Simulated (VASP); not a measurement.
PbF2, 3 atoms in the cell. Symmetry: Fm-3m, No. 225, cubic system. Conventional cell: a = 5.916 Å, b = 5.916 Å, c = 5.916 Å, α = 90.00°, β = 90.00°, γ = 90.00°. Within 3.4 Å of Pb (site symmetry m-3m) lie 8 F at 2.56 Å. Within 3.4 Å of F (site symmetry -43m) lie 4 Pb at 2.56 Å and 6 F at 2.96 Å. 

- Program: VASP 6.6.1
- Task: single point
- Functional: PBE
- Potentials or basis: VASP PAW PBE potentials, release 64 (Pb_d, F)
- Cutoff: 600 eV
- k mesh: 4 × 4 × 4
- Occupations: gaussian, width 0.1 eV
- Spin: collinear spin, zero start
- Starting moments: [0.0, 0.0, 0.0] μB
- Dipole correction: no
- Further INCAR settings: ALGO = Normal; EDIFF = 1e-06; NBANDS = 25

Potentials or basis: VASP PAW PBE potentials, release 64 (Pb_d, F).

Command:

```sh
$ cat potpaw_PBE.64/Pb_d/POTCAR potpaw_PBE.64/F/POTCAR > POTCAR
$ mpirun -np 1 vasp_std > vasp.out
```

Hardware: 1 thread of Intel Xeon 8259CL, on a shared host.

How long does it take, and how much memory?

It took 56 s on 1 thread of Intel Xeon 8259CL, with other jobs on the host, peak memory 0.24 GiB. Counts: scf iterations 14, k points 8.
